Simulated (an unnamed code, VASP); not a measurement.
## Two plane-wave programs on In

```
In
1.0
     6.36557    0.00000    0.00000
    -3.18279    5.51275    0.00000
     0.00000    0.00000    3.19372
In
4
Direct
  0.47248 0.00000 0.00000
  0.00000 0.47248 0.00000
  0.52752 0.52752 0.00000
  0.00000 0.00000 0.50000
```

Alike in both runs: task single point; functional PBE; k mesh 12 × 12 × 14; occupations gaussian, width 0.1 eV; no spin polarisation.

|  | VASP | unnamed code |
| --- | --- | --- |
| version | VASP 6.6.1 | unnamed code |
| potentials or method | VASP PAW PBE potentials, release 64 (In_d) | scalar-relativistic, plane waves, PAW |
| plane-wave cutoff (eV) | 520 | 420 |
| valence electrons in the cell | 52 | 52 |

```tsv
	VASP	unnamed code	unnamed code less VASP
gap on the k mesh at the Fermi level (eV)	none	none	-
pressure (GPa)	0.0	0.0	+0.02
```

A gap of «none» marks a metal or a gap that the smearing closes.

Cost of the runs:

- unnamed code: 167 s of wall time on 1 thread of an Intel Xeon Platinum 8259CL (Skylake/Cascade Lake), started by `dft run input.yaml --threads 1 --pin off --max-ram 3072MiB --backend cpu --events-out ev --progress --plain --runs-dir out`.

Each time is that of a single run on a host shared with other jobs, which can slow it. A run may also have computed things that aren't shown. The unnamed code was a development build. These times show the scale of the cost.
